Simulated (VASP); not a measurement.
SiB2:

```xyz
3
Lattice="2.5219 0.0000 0.0000 -1.2610 2.1840 0.0000 0.0000 0.0000 6.1909" Properties=species:S:1:pos:R:3 pbc="T T T"
Si    0.0000    0.0000    0.0000
B     0.0000    1.4560    4.0635
B     1.2610    0.7280    2.1274
```

The cell was generated, and may not be a known phase.

```yaml
Program: VASP 6.6.1
Task: relaxation of cell and atoms
Functional: PBE
Potentials_or_basis: VASP PAW PBE potentials, release 64 (Si, B)
Cutoff: 600 eV
k_mesh: 9 × 9 × 3
Occupations: gaussian, width 0.2 eV
Spin: no spin polarisation
```

At the start: pressure -21.7 GPa; volume 11.37 Å³/atom.

Question: Where does the relaxation end?

Answer: Over 27 steps the energy falls by 1403.7 meV/atom and the volume is 8.49 Å³/atom (-25.3 %); space group P-3m1 (No. 164, to 0.1 Å) before and after.

The path:
| step | energy change (eV) | largest force (eV/Å) | pressure (GPa) | volume (Å³) |
| --- | --- | --- | --- | --- |
| 1 | 0.0000 | 1.0698 | -21.69 | 34.10 |
| 2 | -1.0159 | 1.5207 | -5.22 | 27.02 |
| 3 | -1.1262 | 1.4668 | 7.43 | 25.04 |
| 4 | -1.5027 | 0.5644 | 20.01 | 24.01 |
| 5 | -1.6738 | 0.4836 | 34.77 | 23.28 |
| 6 | -2.0603 | 1.5288 | 63.32 | 21.57 |
| 7 | -0.5754 | 0.5776 | 148.45 | 17.08 |
| 8 | -2.3690 | 0.6935 | 70.47 | 20.70 |
| 9 | -2.4852 | 0.6414 | 101.23 | 19.00 |
| 10 | -1.9558 | 1.2758 | 122.53 | 18.07 |
| 11 | -2.4527 | 0.6873 | 104.71 | 18.84 |
| 12 | -2.5370 | 0.8890 | 102.03 | 18.89 |
| 13 | -2.5620 | 1.3512 | 95.53 | 19.00 |
| 14 | -2.5859 | 1.2845 | 97.45 | 18.97 |
| 15 | -2.7025 | 1.2394 | 92.52 | 19.15 |
| 16 | -3.0216 | 1.0947 | 78.59 | 19.73 |
| 17 | -3.5300 | 0.7915 | 54.53 | 20.91 |
| 18 | -4.0990 | 0.1848 | 18.78 | 23.40 |
| 19 | -3.9287 | 0.7618 | -18.97 | 28.97 |
| 20 | -4.2024 | 0.2752 | -1.61 | 25.64 |
| 21 | -4.2054 | 0.2190 | 0.72 | 25.33 |
| 22 | -4.2051 | 0.1939 | 1.82 | 25.19 |
| 23 | -4.2066 | 0.1745 | 1.69 | 25.21 |
| 24 | -4.2092 | 0.1159 | 1.31 | 25.24 |
| 25 | -4.2093 | 0.0972 | 1.19 | 25.26 |
| 26 | -4.2100 | 0.0864 | 0.83 | 25.31 |
| 27 | -4.2111 | 0.0562 | -0.21 | 25.47 |

Final structure:
```xyz
3
Lattice="2.9235 0.0000 0.0000 -1.4617 2.5318 0.0000 0.0000 0.0000 3.4410" Properties=species:S:1:pos:R:3 pbc="T T T"
Si    0.0000    0.0000    0.0000
B     0.0000    1.6879    1.9674
B     1.4617    0.8439    1.4735
```

Caveat: the volume moved by over 15 % at a fixed basis, so the end points are rough; the relaxation stopped at a loose force limit of 0.08 eV/Å, so its end isn't a converged minimum.

Time and hardware: the PBE cell relaxation behind this (3 atoms in its input) needed 2.2 min (wall time) on one MPI rank of Intel Xeon Platinum 8488C (Sapphire Rapids). The command was `mpirun -np 1 vasp_std > vasp.out`. The host was shared with other jobs, which can slow a run.
